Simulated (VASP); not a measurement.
OsIF, a slab with vacuum:

```
CELL_PARAMETERS angstrom
3.77032 0.00000 0.00000
-1.88516 3.26519 0.00000
0.00000 0.00000 29.52740
ATOMIC_POSITIONS crystal
Os 0.00000 0.00000 0.30785
F 0.33333 0.66667 0.34137
I 0.66667 0.33333 0.26518
```

Base run:

| Quantity | Value |
| --- | --- |
| Program | VASP 6.6.1 |
| Functional | r2SCAN |
| Potentials or basis | VASP PAW PBE potentials, release 64 (Os, F, I) |
| Cutoff | 520 eV |
| k mesh | 12 × 12 × 1 |
| Occupations | gaussian, width 0.01 eV |
| Spin | no spin polarisation |

Its results: band gap on the k mesh 1.67 eV, indirect (least direct gap 1.91 eV); largest force 0.028 eV/Å.

Question: The run is repeated on the same cell with these changes: functional from r2SCAN to PBE. What comes out?

Answer: Band gap on the k mesh 1.37 eV, indirect (least direct gap 1.56 eV); largest force 0.236 eV/Å.

r2SCAN gives the wider gap, since meta-GGAs in the generalised Kohn-Sham scheme recover part of the derivative discontinuity.

Caveats: spin-orbit coupling is left out, which moves the levels of the heavy elements; the PAW data sets were made with another functional, which shifts forces and pressure a little (some runs).

A k mesh can miss the band edges.

Wall times with 3 atoms in the input: PBE single point, 2.8 min; r2SCAN single point, 13 min. They ran on one MPI rank of Intel Xeon Platinum 8259CL (Skylake/Cascade Lake). Launch command: `mpirun -np 1 vasp_std > vasp.out`. This isn't a like-for-like benchmark. The hosts were shared, so the times are rough.
